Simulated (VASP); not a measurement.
A run of VASP 6.6.1:

Contents of INCAR:

```
ALGO = Normal
EDIFF = 1E-6
ENCUT = 500
GGA = PS
GGA_COMPAT = False
ISIF = 2
ISMEAR = 1
LASPH = True
LCHARG = True
LELF = True
LREAL = False
LVHAR = True
LWAVE = False
NBANDS = 40
NELM = 120
PREC = Accurate
SIGMA = 0.2
```

File KPOINTS:

```
k-points
0
Gamma
  10 10 10
```

Contents of POSCAR:

```
BW2
1.0
   -2.6994057553      2.6994057553      2.3180906792
    2.6994057553     -2.6994057553      2.3180906792
    2.6994057553      2.6994057553     -2.3180906792
B W
2 4
Direct
    0.2500000000      0.2500000000      0.0000000000
    0.7500000000      0.7500000000      0.0000000000
    0.6694562080      0.1694562080      0.8389124160
    0.1694562080      0.3305437920      0.5000000000
    0.3305437920      0.8305437920      0.1610875840
    0.8305437920      0.6694562080      0.5000000000
```

Potentials or basis: VASP PAW PBE potentials, release 64 (B, W_sv).

Run with:

```bash
$ cat potpaw_PBE.64/B/POTCAR potpaw_PBE.64/W_sv/POTCAR > POTCAR
$ mpirun -np 1 vasp_std > vasp.out
```

Hardware: 1 thread of Intel(R) Xeon(R) Processor (Emerald Rapids), on a shared host.

Task: Estimate the wall time of this run.

Result: It took 3 min on 1 thread of Intel(R) Xeon(R) Processor (Emerald Rapids), on a shared host, peak memory 0.34 GiB. Counts: scf iterations 12, k points 102.
